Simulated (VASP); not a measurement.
WSO: single point with r2SCAN

System: WSO, a slab with vacuum.

```
CELL_PARAMETERS angstrom
3.03695 0.00000 0.00000
-1.51847 2.63008 0.00000
0.00000 0.00000 30.21242
ATOMIC_POSITIONS crystal
W 0.33333 0.66667 0.30307
O 0.66667 0.33333 0.34081
S 0.66667 0.33333 0.24980
```

This cell differs from its parent crystal: strain +1.5%.

* Program: VASP 6.6.1
* Task: single point
* Functional: r2SCAN
* Potentials or basis: VASP PAW PBE potentials, release 64 (W_sv, O, S)
* Cutoff: 520 eV
* k mesh: 12 × 12 × 1
* Occupations: gaussian, width 0.01 eV
* Spin: no spin polarisation

```yaml
Largest_force: 0.185 eV/Å
Band_gap_on_the_k_mesh: 1.32 eV (least direct gap 2.37 eV)
```

Forces in eV/Å, atoms in the order of the input:
```
W    0.000  0.000 -0.151
O    0.000  0.000  0.185
S    0.000  0.000 -0.034
```

Levels at points of the mesh, in eV from the valence-band top:
| k point | band 10 | band 11 | band 12 | band 13 | band 14 | band 15 | band 16 | band 17 |
| --- | --- | --- | --- | --- | --- | --- | --- | --- |
| (0.00, 0.00, 0.00) | -3.67 | -2.67 | -2.67 | 0.00 | 2.37 | 2.37 | 2.84 | 2.84 |
| (0.50, 0.00, 0.00) | -5.56 | -3.24 | -2.80 | -1.52 | 2.47 | 2.79 | 3.59 | 4.69 |

Run time: 9.7 min on 1 thread of Intel(R) Xeon(R) Platinum 8259CL CPU @ 2.50GHz (Skylake/Cascade Lake), on a shared host, peak memory 0.44 GiB.

Caveat: the cell differs from its parent crystal (strain +1.5%); the PAW data sets were made with another functional, which shifts forces and pressure a little; spin-orbit coupling is left out, which moves the levels of the heavy elements.
